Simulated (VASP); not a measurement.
# HfO2 in VASP: relaxation of the atoms with PBE

Aim: the relaxation of the atoms of HfO2 with PBE.

Everything below comes from runs of VASP 6.6.1. Logs are shortened: lines on timing, memory, paths and dates and some standing lists are left out, and cuts for length are marked.

## (1) The cell of the first run

The cell holds a slab with vacuum, 12 atoms: a = 3.605 Å, b = 3.605 Å, c = 25.301 Å, α = 90.00°, β = 90.00°, γ = 120.00°.

## (2) Relaxation of the atoms, PBE

Contents of INCAR:

```
SYSTEM = HfO2
PREC = Accurate ; ENCUT = 520
EDIFF = 1E-6 ; ISMEAR = 0
SIGMA = 0.05 ; LREAL = .FALSE.
LASPH = .TRUE. ; NELM = 60
ALGO = Normal ; ISIF = 2
LWAVE = .FALSE. ; LCHARG = .FALSE.
LDIPOL = .TRUE. ; IDIPOL = 3
DIPOL = 0.5 0.5 0.500 ; GGA = PE
IBRION = 2 ; NSW = 80
EDIFFG = -0.02 ; KPAR = 2
```

Contents of KPOINTS:

```
regular mesh
0
G
  9 9 1
  0 0 0
```

Contents of POSCAR:

```
HfO2
1.0
    3.6045556750      0.0000000000      0.0000000000
   -1.8022778375      3.1216367839      0.0000000000
    0.0000000000      0.0000000000     25.3008758455
O Hf
8 4
Direct
    0.0000000000      0.0000000000      0.2964324257
    0.3333333333      0.6666666667      0.3545945898
    0.6666666667      0.3333333333      0.4127567539
    0.0000000000      0.0000000000      0.4709189180
    0.3333333333      0.6666666667      0.5290810820
    0.6666666667      0.3333333333      0.5872432461
    0.0000000000      0.0000000000      0.6454054102
    0.3333333333      0.6666666667      0.7035675743
    0.6666666667      0.3333333333      0.3255135078
    0.3333333333      0.6666666667      0.4418378359
    0.0000000000      0.0000000000      0.5581621641
    0.6666666667      0.3333333333      0.6744864922
```

Potentials or basis: VASP PAW PBE potentials, release 64 (O, Hf_pv).

Started as:

```
> cat potpaw_PBE.64/O/POTCAR potpaw_PBE.64/Hf_pv/POTCAR > POTCAR
> mpirun -np 2 vasp_std > vasp.out
```

OUTCAR:

```text
SYSTEM = HfO2
   PREC = Accurate
   ENCUT = 520
   EDIFF = 1E-6
   ISMEAR = 0
   LREAL = .FALSE.
   LASPH = .TRUE.
   NELM = 60
   ISIF = 2
   GGA = PE
   IBRION = 2
   NSW = 80
   EDIFFG = -0.02

 ion  position               nearest neighbor table
   1  0.000  0.000  0.296-   9 2.21   9 2.21   9 2.21
   2  0.333  0.667  0.355-   9 2.21   9 2.21  10 2.21   9 2.21
   3  0.667  0.333  0.413-  10 2.21  10 2.21   9 2.21  10 2.21
   4  0.000  0.000  0.471-  11 2.21  10 2.21  10 2.21  10 2.21
   5  0.333  0.667  0.529-  10 2.21  11 2.21  11 2.21  11 2.21
   6  0.667  0.333  0.587-  11 2.21  12 2.21  11 2.21  11 2.21
   7  0.000  0.000  0.645-  12 2.21  11 2.21  12 2.21  12 2.21
   8  0.333  0.667  0.704-  12 2.21  12 2.21  12 2.21
   9  0.667  0.333  0.326-   2 2.21   2 2.21   3 2.21   2 2.21   1 2.21   1 2.21   1 2.21  10 3.60
                            10 3.60  10 3.60
  10  0.333  0.667  0.442-   3 2.21   3 2.21   5 2.21   2 2.21   3 2.21   4 2.21   4 2.21   4 2.21
                             9 3.60   9 3.60   9 3.60  11 3.60  11 3.60  11 3.60
  11  0.000  0.000  0.558-   6 2.21   4 2.21   7 2.21   6 2.21   6 2.21   5 2.21   5 2.21   5 2.21
                            12 3.60  12 3.60  12 3.60  10 3.60  10 3.60  10 3.60
  12  0.667  0.333  0.674-   7 2.21   6 2.21   7 2.21   7 2.21   8 2.21   8 2.21   8 2.21  11 3.60
                            11 3.60  11 3.60

  LATTYP: Found a hexagonal cell.
 ALAT       =     3.6045556750
 C/A-ratio  =     7.0191385920

  Lattice vectors:

 A1 = (   3.6045556750,   0.0000000000,   0.0000000000)
 A2 = (  -1.8022778375,   3.1216367839,   0.0000000000)
 A3 = (   0.0000000000,   0.0000000000,  25.3008758455)

Analysis of symmetry for initial positions (statically):
=====================================================================
 Subroutine PRICEL returns:
 Original cell was already a primitive cell.

 Routine SETGRP: Setting up the symmetry group for a
 hexagonal supercell.

 Subroutine GETGRP returns: Found 12 space group operations
 (whereof  6 operations were pure point group operations)
 out of a pool of 24 trial point group operations.

The static configuration has the point symmetry C_3v.
 The point group associated with its full space group is D_3d.

Analysis of symmetry for dynamics (positions and initial velocities):
=====================================================================
 Subroutine PRICEL returns:
 Original cell was already a primitive cell.

 Routine SETGRP: Setting up the symmetry group for a
 hexagonal supercell.

 Subroutine GETGRP returns: Found 12 space group operations
 (whereof  6 operations were pure point group operations)
 out of a pool of 24 trial point group operations.

The dynamic configuration has the point symmetry C_3v.
 The point group associated with its full space group is D_3d.

 Subroutine INISYM returns: Found 12 space group operations
 (whereof  6 operations are pure point group operations),
 and found     1 'primitive' translations

----------------------------------------------------------------------------------------

                                     Primitive cell

  volume of cell :     284.6883

  direct lattice vectors                    reciprocal lattice vectors
     3.604555675  0.000000000  0.000000000     0.277426704  0.160172382  0.000000000
    -1.802277837  3.121636784  0.000000000     0.000000000  0.320344764  0.000000000
     0.000000000  0.000000000 25.300875845     0.000000000  0.000000000  0.039524323

  length of vectors
     3.604555675  3.604555675 25.300875845     0.320344764  0.320344764  0.039524323

  position of ions in fractional coordinates (direct lattice)
     0.000000000  0.000000000  0.296432426
     0.333333333  0.666666667  0.354594590
     0.666666667  0.333333333  0.412756754
     0.000000000  0.000000000  0.470918918
     0.333333333  0.666666667  0.529081082
     0.666666667  0.333333333  0.587243246
     0.000000000  0.000000000  0.645405410
     0.333333333  0.666666667  0.703567574
     0.666666667  0.333333333  0.325513508
     0.333333333  0.666666667  0.441837836
     0.000000000  0.000000000  0.558162164
     0.666666667  0.333333333  0.674486492

  ion indices of the primitive-cell ions
   primitive index   ion index
                 1           1
                 2           2
                 3           3
                 4           4
                 5           5
                 6           6
                 7           7
                 8           8
                 9           9
                10          10
                11          11
                12          12

----------------------------------------------------------------------------------------

 KPOINTS: regular mesh

Automatic generation of k-mesh.
 Grid dimensions read from file:
 generate k-points for:    9    9    1

 Generating k-lattice:

  Cartesian coordinates                     Fractional coordinates (reciprocal lattice)
     0.030825189  0.017796931  0.000000000     0.111111111 -0.000000000  0.000000000
     0.000000000  0.035593863  0.000000000     0.000000000  0.111111111  0.000000000
     0.000000000  0.000000000  0.039524323     0.000000000  0.000000000  1.000000000

  Length of vectors
     0.035593863  0.035593863  0.039524323

  Shift w.r.t. Gamma in fractional coordinates (k-lattice)
     0.000000000  0.000000000  0.000000000

 Subroutine IBZKPT returns following result:
 ===========================================

 Found     12 irreducible k-points:

 Following reciprocal coordinates:
            Coordinates               Weight
  0.000000  0.000000  0.000000      1.000000
  0.111111  0.000000  0.000000      6.000000
  0.222222  0.000000  0.000000      6.000000
  0.333333  0.000000  0.000000      6.000000
  0.444444  0.000000  0.000000      6.000000
  0.111111  0.111111  0.000000      6.000000
  0.222222  0.111111  0.000000     12.000000
  0.333333  0.111111  0.000000     12.000000
  0.444444  0.111111  0.000000      6.000000
  0.222222  0.222222  0.000000      6.000000
  0.333333  0.222222  0.000000     12.000000
  0.333333  0.333333  0.000000      2.000000
   k-points           NKPTS =     12   k-points in BZ     NKDIM =     12   number of bands    NBANDS=     52
   number of dos      NEDOS =    301   number of ions     NIONS =     12
   total plane-waves  NPLWV = 150528
   dimension x,y,z NGX =    28 NGY =   28 NGZ =  192
   dimension x,y,z NGXF=    56 NGYF=   56 NGZF=  384
   ions per type =               8   4
   NGX,Y,Z   is equivalent  to a cutoff of  12.91, 12.91, 12.62 a.u.
   NGXF,Y,Z  is equivalent  to a cutoff of  25.83, 25.83, 25.23 a.u.
 SYSTEM =  HfO2
   PREC   = accura    normal or accurate (medium, high low for compatibility)
   ISTART =      0    job   : 0-new  1-cont  2-samecut
   ICHARG =      2    charge: 1-file 2-atom 10-const
   ISPIN  =      1    spin polarized calculation?
   LNONCOLLINEAR =      F non collinear calculations
   LSORBIT =      F    spin-orbit coupling
   LASPH  =      T    aspherical Exc in radial PAW
   ENCUT  =  520.0 eV  38.22 Ry    6.18 a.u.   6.70  6.70 47.04*2*pi/ulx,y,z
   NELM   =     60;   NELMIN=  2; NELMDL= -5     # of ELM steps
   EDIFF  = 0.1E-05   stopping-criterion for ELM
   LREAL  =      F    real-space projection
   EDIFFG = -.2E-01   stopping-criterion for IOM
   NSW    =     80    number of steps for IOM
   IBRION =      2    ionic relax: 0-MD 1-quasi-New 2-CG
   NFREE  =      1    steps in history (QN), initial steepest desc. (CG)
   ISIF   =      2    stress and relaxation
   ISYM   =      2    0-nonsym 1-usesym 2-fastsym
   POTIM  = 0.5000    time-step for ionic-motion
   TEBEG  =    0.0;   TEEND  =   0.0 temperature during run
   PSTRESS=    0.0 pullay stress
   NELECT =      88.0000    total number of electrons
   NUPDOWN=      -1.0000    fix difference up-down
   EMIN   =  10.00;   EMAX   =-10.00  energy-range for DOS
   EFERMI =   0.00;   METHOD = LEGACY
   ISMEAR =     0;   SIGMA  =   0.05  broadening in eV -4-tet -1-fermi 0-gaus
   EFERMI_NEDOS =   21; number of points for ismear=-14 and -15
   IALGO  =     38    algorithm
   IMIX   =      4    mixing-type and parameters
     AMIX     =   0.40;   BMIX     =  1.00
     AMIX_MAG =   1.60;   BMIX_MAG =  1.00
  volume/ion in A,a.u.               =      23.72       160.10
  Fermi-wavevector in a.u.,A,eV,Ry     =   1.106910  2.091758 16.670549  1.225251
  Thomas-Fermi vector in A             =   2.243418
   LORBIT       =      0    0 simple, 1 ext, 2 COOP (PROOUT), +10 PAW based schemes
   GGA     = PE    functional components
   LHFCALC =     F    Hartree Fock is set to
   AEXX    =    0.0000 exact exchange contribution
   IVDW    =     0    specifies the selected vdW correction
   LEPSILON=     F    determine dielectric tensor
   LRPA    =     F    only Hartree local field effects (RPA)
 conjugate gradient relaxation of ions
 non-spin polarized calculation
 Gauss-broadening in eV      SIGMA  =   0.05
  energy-cutoff  :      520.00
  volume of cell :      284.69
 maximum number of plane-waves:      7707
 NGX is ok and might be reduce to    28
   NGX = 13   NGY = 13   NGZ = 95

--------------------------------------- Ionic step        1  -------------------------------------------

 number of electron      87.9999998 magnetization

 Free energy of the ion-electron system (eV)
  ---------------------------------------------------
  ext. energy  EPLUGINS =         0.00000000
  ---------------------------------------------------
  free energy    TOTEN  =      -119.60145316 eV

  energy without entropy =     -119.60145316  energy(sigma->0) =     -119.60145316

------------------------ aborting loop because EDIFF is reached ----------------------------------------

  FORCE on cell =-STRESS in cart. coord.  units (eV):
  Direction    XX          YY          ZZ          XY          YZ          ZX
  --------------------------------------------------------------------------------------
  -------------------------------------------------------------------------------------
  Total      -10.5933958    -10.5933958     -4.1929139      0.0000000      0.0000000      0.0000000
  in kB      -59.6178237    -59.6178237    -23.5970038      0.0000000      0.0000000      0.0000000
  external PRESSURE =     -47.6108837 kB  Pullay stress =       0.0000000 kB
[... 119 lines left out ...]
  FREE ENERGIE OF THE ION-ELECTRON SYSTEM (eV)
  ---------------------------------------------------
  free  energy   TOTEN  =      -119.6679421772 eV

  energy  without entropy=     -119.6679421772  energy(sigma->0) =     -119.66794218

 dipolmoment           0.000000      0.000000      0.000000 electrons x Angstroem

[... ionic steps 4 to 13 ...]

--------------------------------------- Ionic step       14  -------------------------------------------

 number of electron      88.0000009 magnetization

------------------------ aborting loop because EDIFF is reached ----------------------------------------
[... 87 lines left out ...]
--------------------------------------- Ionic step       16  -------------------------------------------

 number of electron      88.0000009 magnetization

 dipolmoment           0.000000      0.000000     -0.000000 electrons x Angstroem

 Free energy of the ion-electron system (eV)
  ---------------------------------------------------
  ext. energy  EPLUGINS =         0.00000000
  ---------------------------------------------------
  free energy    TOTEN  =      -119.69999800 eV

  energy without entropy =     -119.69999800  energy(sigma->0) =     -119.69999800

 E-fermi :  -1.5397     XC(G=0):  -6.0112

 val. band max:       -1.8198348136   @ k =   0.4444   0.0000   0.0000
 cond. band min:       2.2642113859   @ k =   0.4444   0.0000   0.0000
 fundamental gap:      4.0840461995
 Fermi energy:        -1.5397022745

 k-point     1 :       0.0000    0.0000    0.0000
  band No.  band energies     occupation
      1     -31.8668      2.00000
      2     -31.7628      2.00000
      3     -31.5922      2.00000
      4     -31.5282      2.00000
      5     -31.5282      2.00000
      6     -31.5047      2.00000
[... 649 lines left out ...]
     51       3.6910      0.00000
     52       3.6910      0.00000

------------------------ aborting loop because EDIFF is reached ----------------------------------------

 vacuum level on the upper side and lower side of the slab       (xc-potential included)        -0.154        -0.153

  FORCE on cell =-STRESS in cart. coord.  units (eV):
  Direction    XX          YY          ZZ          XY          YZ          ZX
  --------------------------------------------------------------------------------------
  -------------------------------------------------------------------------------------
  Total       -8.9806417     -8.9806417     -0.1279545     -0.0000000      0.0000000      0.0000000
  in kB      -50.5415190    -50.5415190     -0.7201059     -0.0000000      0.0000000      0.0000000
  external PRESSURE =     -33.9343813 kB  Pullay stress =       0.0000000 kB
[... 27 lines left out ...]
  FREE ENERGIE OF THE ION-ELECTRON SYSTEM (eV)
  ---------------------------------------------------
  free  energy   TOTEN  =      -119.6999979995 eV

  energy  without entropy=     -119.6999979995  energy(sigma->0) =     -119.69999800

 reached required accuracy - stopping structural energy minimisation

 vacuum level on the upper side and lower side of the slab         4.907         4.907
```

Run time: 17 min. Hardware: 2 MPI ranks of Intel Xeon Platinum 8488C (Sapphire Rapids), shared host; peak memory 0.48 GiB.

Results:

```
Free energy                  : -119.7000 eV
Energy gained by relaxing    : 8.2 meV/atom
Ionic steps                  : 16
Largest force after relaxing : 0.007 eV/Å
Band gap on the k mesh       : 4.08 eV
```

Forces in eV/Å, atoms in the order of the input:
```
O    0.000  0.000 -0.004
O    0.000  0.000 -0.001
O    0.000  0.000 -0.006
O    0.000  0.000 -0.002
O    0.000  0.000  0.002
O    0.000  0.000  0.006
O    0.000  0.000  0.001
O    0.000  0.000  0.004
Hf   0.000  0.000  0.000
Hf   0.000  0.000  0.007
Hf   0.000  0.000 -0.007
Hf   0.000  0.000  0.000
```

Step by step:
```csv
step,energy change (eV),largest force (eV/Å),pressure (GPa)
1,0.0000,1.0640,-4.76
2,-0.0609,0.5312,-4.52
3,-0.0665,0.4868,-4.59
4,-0.0820,0.1776,-4.52
5,-0.0822,0.2116,-4.51
6,-0.0861,0.1297,-4.37
7,-0.0862,0.1311,-4.39
8,-0.0895,0.0929,-4.24
9,-0.0928,0.1350,-3.85
10,-0.0955,0.0835,-3.65
11,-0.0959,0.1312,-3.54
12,-0.0975,0.0708,-3.45
13,-0.0977,0.0752,-3.42
14,-0.0983,0.0364,-3.41
15,-0.0984,0.0414,-3.40
16,-0.0985,0.0066,-3.39
```

Final structure:
```cif
data_structure
_symmetry_space_group_name_H-M 'P 1'
_symmetry_Int_Tables_number 1
_cell_length_a 3.6046
_cell_length_b 3.6046
_cell_length_c 25.3009
_cell_angle_alpha 90.000
_cell_angle_beta 90.000
_cell_angle_gamma 120.000
_cell_volume 284.69
loop_
_atom_site_label
_atom_site_type_symbol
_atom_site_fract_x
_atom_site_fract_y
_atom_site_fract_z
_atom_site_occupancy
O1 O 0.00000 0.00000 0.29828 1
O2 O 0.33333 0.66667 0.35764 1
O3 O 0.66667 0.33333 0.41309 1
O4 O 0.00000 0.00000 0.47052 1
O5 O 0.33333 0.66667 0.52948 1
O6 O 0.66667 0.33333 0.58691 1
O7 O 0.00000 0.00000 0.64236 1
O8 O 0.33333 0.66667 0.70172 1
Hf1 Hf 0.66667 0.33333 0.32906 1
Hf2 Hf 0.33333 0.66667 0.44199 1
Hf3 Hf 0.00000 0.00000 0.55801 1
Hf4 Hf 0.66667 0.33333 0.67094 1
```

Levels at points of the mesh, in eV from the valence-band top:
| k point | band 42 | band 43 | band 44 | band 45 | band 46 | band 47 |
| --- | --- | --- | --- | --- | --- | --- |
| (0.00, 0.00, 0.00) | -0.50 | -0.38 | -0.38 | 4.11 | 4.11 | 4.50 |

Caveat: spin-orbit coupling is left out, which moves the levels of the heavy elements.
